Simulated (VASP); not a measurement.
# WSe2 in VASP: a series of runs, part 2 of 2

VASP 6.6.1. The steps go on from the part before.

## (3) Single point, r2SCAN

POSCAR reads:

```
WSe2
1.0
    3.3278464607      0.0000000000      0.0000000000
   -1.6639232303      2.8819995749      0.0000000000
    0.0000000000      0.0000000000     30.7219297216
W Se
1 2
Direct
    0.0000000000      0.0000000000      0.2929503479
    0.3333333333      0.6666666667      0.3473974122
    0.6666666667      0.3333333333      0.2385032836
```

INCAR.step1 reads:

```
PREC = Accurate
ENCUT = 520
ISMEAR = -1
SIGMA = 0.02
LREAL = False
LASPH = True
NELM = 60
LDIPOL = True
IDIPOL = 3
DIPOL = 0.5 0.5 0.293
NBANDS = 20
GGA = PE
ALGO = Normal
EDIFF = 1E-4
LWAVE = True
LCHARG = False
```

INCAR.step2 reads:

```
PREC = Accurate
ENCUT = 520
EDIFF = 1E-7
ISMEAR = -1
SIGMA = 0.02
LREAL = False
LASPH = True
NELM = 60
ALGO = Normal
ISIF = 2
LWAVE = False
LCHARG = True
LDIPOL = True
IDIPOL = 3
DIPOL = 0.5 0.5 0.293
METAGGA = R2SCAN
LMIXTAU = True
LELF = True
LVHAR = True
LVACPOTAV = True
NBANDS = 20
ISTART = 1
```

KPOINTS reads:

```
Automatic mesh
0
Gamma
  12 12 1
```

Potentials or basis: VASP PAW PBE potentials, release 64 (W_sv, Se).

Launch:

```
$ cat potpaw_PBE.64/W_sv/POTCAR potpaw_PBE.64/Se/POTCAR > POTCAR
$ cp INCAR.step1 INCAR
$ mpirun -np 1 vasp_std > vasp.out
$ cp INCAR.step2 INCAR
$ mpirun -np 1 vasp_std > vasp.out
```

OUTCAR:

```text
PREC = Accurate
   ENCUT = 520
   EDIFF = 1E-7
   ISMEAR = -1
   LREAL = False
   LASPH = True
   NELM = 60
   ISIF = 2
   METAGGA = R2SCAN
   ISTART = 1

 ion  position               nearest neighbor table
   1  0.000  0.000  0.293-   2 2.55   3 2.55   2 2.55   3 2.55   2 2.55   3 2.55
   2  0.333  0.667  0.347-   1 2.55   1 2.55   1 2.55
   3  0.667  0.333  0.239-   1 2.55   1 2.55   1 2.55

  LATTYP: Found a hexagonal cell.
 ALAT       =     3.3278464607
 C/A-ratio  =     9.2317749885

  Lattice vectors:

 A1 = (   3.3278464607,   0.0000000000,   0.0000000000)
 A2 = (  -1.6639232303,   2.8819995749,   0.0000000000)
 A3 = (   0.0000000000,   0.0000000000,  30.7219297216)

Analysis of symmetry for initial positions (statically):
=====================================================================
 Subroutine PRICEL returns:
 Original cell was already a primitive cell.

 Routine SETGRP: Setting up the symmetry group for a
 hexagonal supercell.

 Subroutine GETGRP returns: Found 12 space group operations
 (whereof  6 operations were pure point group operations)
 out of a pool of 24 trial point group operations.

The static configuration has the point symmetry C_3v.
 The point group associated with its full space group is D_3d.

Analysis of symmetry for dynamics (positions and initial velocities):
=====================================================================
 Subroutine PRICEL returns:
 Original cell was already a primitive cell.

 Routine SETGRP: Setting up the symmetry group for a
 hexagonal supercell.

 Subroutine GETGRP returns: Found 12 space group operations
 (whereof  6 operations were pure point group operations)
 out of a pool of 24 trial point group operations.

The dynamic configuration has the point symmetry C_3v.
 The point group associated with its full space group is D_3d.

 Subroutine INISYM returns: Found 12 space group operations
 (whereof  6 operations are pure point group operations),
 and found     1 'primitive' translations

----------------------------------------------------------------------------------------

                                     Primitive cell

  volume of cell :     294.6495

  direct lattice vectors                    reciprocal lattice vectors
     3.327846461  0.000000000  0.000000000     0.300494633  0.173490657  0.000000000
    -1.663923230  2.881999575  0.000000000     0.000000000  0.346981314  0.000000000
     0.000000000  0.000000000 30.721929722     0.000000000  0.000000000  0.032550039

  length of vectors
     3.327846461  3.327846461 30.721929722     0.346981314  0.346981314  0.032550039

  position of ions in fractional coordinates (direct lattice)
     0.000000000  0.000000000  0.292950348
     0.333333333  0.666666667  0.347397412
     0.666666667  0.333333333  0.238503284

  ion indices of the primitive-cell ions
   primitive index   ion index
                 1           1
                 2           2
                 3           3

----------------------------------------------------------------------------------------

 KPOINTS: Automatic mesh

Automatic generation of k-mesh.
 Grid dimensions read from file:
 generate k-points for:   12   12    1

 Generating k-lattice:

  Cartesian coordinates                     Fractional coordinates (reciprocal lattice)
     0.025041219  0.014457555  0.000000000     0.083333333  0.000000000  0.000000000
     0.000000000  0.028915110  0.000000000     0.000000000  0.083333333  0.000000000
     0.000000000  0.000000000  0.032550039     0.000000000  0.000000000  1.000000000

  Length of vectors
     0.028915110  0.028915110  0.032550039

  Shift w.r.t. Gamma in fractional coordinates (k-lattice)
     0.000000000  0.000000000  0.000000000

 Subroutine IBZKPT returns following result:
 ===========================================

 Found     19 irreducible k-points:

 Following reciprocal coordinates:
            Coordinates               Weight
  0.000000  0.000000  0.000000      1.000000
  0.083333  0.000000  0.000000      6.000000
  0.166667  0.000000  0.000000      6.000000
  0.250000  0.000000  0.000000      6.000000
  0.333333  0.000000  0.000000      6.000000
  0.416667  0.000000  0.000000      6.000000
[... 11 lines left out ...]
  0.333333  0.250000  0.000000     12.000000
  0.333333  0.333333  0.000000      2.000000
   k-points           NKPTS =     19   k-points in BZ     NKDIM =     19   number of bands    NBANDS=     20
   number of dos      NEDOS =    301   number of ions     NIONS =      3
   total plane-waves  NPLWV = 188160
   dimension x,y,z NGX =    28 NGY =   28 NGZ =  240
   dimension x,y,z NGXF=    56 NGYF=   56 NGZF=  480
   ions per type =               1   2
   NGX,Y,Z   is equivalent  to a cutoff of  13.99, 13.99, 12.99 a.u.
   NGXF,Y,Z  is equivalent  to a cutoff of  27.98, 27.98, 25.97 a.u.
 SYSTEM =  unknown system
   PREC   = accura    normal or accurate (medium, high low for compatibility)
   ISTART =      1    job   : 0-new  1-cont  2-samecut
   ICHARG =      0    charge: 1-file 2-atom 10-const
   ISPIN  =      1    spin polarized calculation?
   LNONCOLLINEAR =      F non collinear calculations
   LSORBIT =      F    spin-orbit coupling
   LASPH  =      T    aspherical Exc in radial PAW
   ENCUT  =  520.0 eV  38.22 Ry    6.18 a.u.   6.19  6.19 57.12*2*pi/ulx,y,z
   NELM   =     60;   NELMIN=  2; NELMDL=  0     # of ELM steps
   EDIFF  = 0.1E-06   stopping-criterion for ELM
   LREAL  =      F    real-space projection
   EDIFFG = 0.1E-05   stopping-criterion for IOM
   NSW    =      0    number of steps for IOM
   IBRION =     -1    ionic relax: 0-MD 1-quasi-New 2-CG
   NFREE  =      0    steps in history (QN), initial steepest desc. (CG)
   ISIF   =      2    stress and relaxation
   ISYM   =      2    0-nonsym 1-usesym 2-fastsym
   POTIM  = 0.5000    time-step for ionic-motion
   TEBEG  =    0.0;   TEEND  =   0.0 temperature during run
   PSTRESS=    0.0 pullay stress
   NELECT =      26.0000    total number of electrons
   NUPDOWN=      -1.0000    fix difference up-down
   EMIN   =  10.00;   EMAX   =-10.00  energy-range for DOS
   EFERMI =   0.00;   METHOD = LEGACY
   ISMEAR =    -1;   SIGMA  =   0.02  broadening in eV -4-tet -1-fermi 0-gaus
   EFERMI_NEDOS =   21; number of points for ismear=-14 and -15
   IALGO  =     38    algorithm
   IMIX   =      4    mixing-type and parameters
     AMIX     =   0.40;   BMIX     =  1.00
     AMIX_MAG =   1.60;   BMIX_MAG =  1.00
  volume/ion in A,a.u.               =      98.22       662.80
  Fermi-wavevector in a.u.,A,eV,Ry     =   0.728838  1.377303  7.227471  0.531204
  Thomas-Fermi vector in A             =   1.820410
   LORBIT       =      0    0 simple, 1 ext, 2 COOP (PROOUT), +10 PAW based schemes
   METAGGA = R2SCAN    functional components
   LHFCALC =     F    Hartree Fock is set to
   AEXX    =    0.0000 exact exchange contribution
   IVDW    =     0    specifies the selected vdW correction
   LEPSILON=     F    determine dielectric tensor
   LRPA    =     F    only Hartree local field effects (RPA)
 non-spin polarized calculation
  energy-cutoff  :      520.00
  volume of cell :      294.65
 maximum number of plane-waves:      7987
 NGX is ok and might be reduce to    28
   NGX = 13   NGY = 13   NGZ =115

 number of electron      25.9999999 magnetization

 dipolmoment           0.000000      0.000000      0.000001 electrons x Angstroem

 Free energy of the ion-electron system (eV)
  ---------------------------------------------------
  ext. energy  EPLUGINS =         0.00000000
  ---------------------------------------------------
  free energy    TOTEN  =       -80.88302927 eV

  energy without entropy =      -80.88155283  energy(sigma->0) =      -80.88229105

 E-fermi :  -2.1271     XC(G=0):  -2.6215

 val. band max:       -2.1678421338   @ k =   0.2500   0.2500   0.0000
 cond. band min:      -2.0731456487   @ k =   0.1667   0.1667   0.0000
 fundamental gap:      0.0946964852
 Fermi energy:        -2.1270553879

 k-point     1 :       0.0000    0.0000    0.0000
  band No.  band energies     occupation
      1     -79.0732      2.00000
      2     -42.6075      2.00000
      3     -42.6075      2.00000
      4     -42.5491      2.00000
      5     -18.3246      2.00000
      6     -17.0953      2.00000
[... 12 lines left out ...]
     19       2.2341      0.00000
[... 398 lines left out ...]
      4     -42.4998      2.00000
      5     -16.0301      2.00000
      6     -16.0301      2.00000
[... 12 lines left out ...]
     19       5.6805      0.00000
     20       5.6807      0.00000

------------------------ aborting loop because EDIFF is reached ----------------------------------------

  FORCE on cell =-STRESS in cart. coord.  units (eV):
  Direction    XX          YY          ZZ          XY          YZ          ZX
  --------------------------------------------------------------------------------------
  -------------------------------------------------------------------------------------
  Total        0.0933262      0.0933262      0.1017309      0.0000000      0.0000000     -0.0000000
  in kB        0.5074677      0.5074677      0.5531691      0.0000000      0.0000000     -0.0000000
  external PRESSURE =       0.5227015 kB  Pullay stress =       0.0000000 kB

 VOLUME and BASIS-vectors are now :
 -----------------------------------------------------------------------------
  energy-cutoff  :      520.00
  volume of cell :      294.65
      direct lattice vectors                 reciprocal lattice vectors
     3.327846461  0.000000000  0.000000000     0.300494633  0.173490657  0.000000000
    -1.663923230  2.881999575  0.000000000     0.000000000  0.346981314  0.000000000
     0.000000000  0.000000000 30.721929722     0.000000000  0.000000000  0.032550039

 POSITION                                       TOTAL-FORCE (eV/Angst)
 -----------------------------------------------------------------------------------
      0.00000      0.00000      9.00000        -0.000000      0.000000      0.000000
     -0.00000      1.92133     10.67272        -0.000000     -0.000000      0.034559
      1.66392      0.96067      7.32728         0.000000      0.000000     -0.034559
 -----------------------------------------------------------------------------------
    total drift:                                0.000000     -0.000000      0.000070

  FREE ENERGIE OF THE ION-ELECTRON SYSTEM (eV)
  ---------------------------------------------------
  free  energy   TOTEN  =       -80.8830292708 eV

  energy  without entropy=      -80.8815528348  energy(sigma->0) =      -80.88229105

 vacuum level on the upper side and lower side of the slab         2.296         2.296
```

Wall time 14 min (1 thread of AMD EPYC 7R43 (Zen 3), shared host); peak memory 0.49 GiB.

Results:

| Quantity | Value |
| --- | --- |
| Free energy | -80.8830 eV |
| Largest force | 0.035 eV/Å |
| Band gap on the k mesh | zero (band 13 reaches -1.62 eV, above the bottom of band 14 at -2.26 eV) |

Forces in eV/Å, atoms in the order of the input:
```
W    0.000  0.000  0.000
Se   0.000  0.000  0.035
Se   0.000  0.000 -0.035
```

Levels at points of the mesh, in eV from the Fermi level:
```tsv
k point	band 9	band 10	band 11	band 12	band 13	band 14	band 15	band 16	band 17	band 18
(0.00, 0.00, 0.00)	-3.88	-3.40	-1.13	-0.88	-0.88	-0.14	-0.14	3.54	3.54	4.10
(0.50, 0.00, 0.00)	-5.15	-4.16	-3.39	-2.27	-1.85	1.29	1.94	3.67	3.68	4.66
```

Caveat: the PAW data sets were made with another functional, which shifts forces and pressure a little; spin-orbit coupling is left out, which moves the levels of the heavy elements.
